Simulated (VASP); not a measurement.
Write the native input for VASP 6.6.1 that does the following.

```yaml
Task: electric field gradients
Functional: PBE
Potentials_or_basis: VASP PAW PBE potentials, release 64 (Fe)
Cutoff: 520 eV
k_mesh: 17 × 17 × 10
Occupations: fermi-dirac, width 0.08 eV
Spin: no spin polarisation
Dipole_correction: no
Further_INCAR_settings: ALGO = Normal; EDIFF = 1e-08; NBANDS = 15
```

The structure of Fe lies in POSCAR:

```
Fe
1.0
    2.4098160095      0.0000000000      0.0000000000
   -1.2049080047      2.0869618826      0.0000000000
    0.0000000000      0.0000000000      3.8419344700
Fe
2
Direct
    0.3333333333      0.6666666667      0.2500000000
    0.6666666667      0.3333333333      0.7500000000
```

This cell differs from its parent crystal: equal xx and yy strain of -1 %.

These files were run (other wordings do the same):

INCAR

```
SYSTEM = Fe
PREC     = Accurate       ! precision mode
ENCUT    = 520            ! plane-wave cutoff, eV
EDIFF    = 1E-8           ! SCF threshold, eV
ISMEAR   = -1             ! smearing method
SIGMA    = 0.08           ! smearing width, eV
LREAL    = .FALSE.        ! projectors in reciprocal space
LASPH    = .TRUE.         ! aspherical terms in the spheres
NELM     = 120            ! most SCF steps
ALGO     = Normal         ! electronic algorithm
ISIF     = 2              ! what is computed and relaxed
LWAVE    = .FALSE.        ! write WAVECAR
LCHARG   = .FALSE.        ! write CHGCAR
GGA      = PE             ! functional
LEFG     = .TRUE.       
NBANDS   = 15             ! bands
GGA_COMPAT= .FALSE.
```

KPOINTS

```
regular mesh
0
G
  17 17 10
  0 0 0
```

Potentials or basis: VASP PAW PBE potentials, release 64 (Fe).

Run with:

```bash
$ cat potpaw_PBE.64/Fe/POTCAR > POTCAR
$ mpirun -np 1 vasp_std > vasp.out
```

It gave:

```yaml
Pressure: 17.1 GPa
Band_gap_on_the_k_mesh: zero (band 8 reaches 8.46 eV, above the bottom of band 9 at 6.46 eV)
```

Caveat: the cell differs from its parent crystal (equal xx and yy strain of -1 %); without QUAD_EFG the Cq values of the log hold for a quadrupole moment of 1 mb, not for the nuclei; the run has no spin polarisation.

Wall time 54 s on 1 thread of Intel Xeon 6975P-C (shared host), peak memory 0.17 GiB.
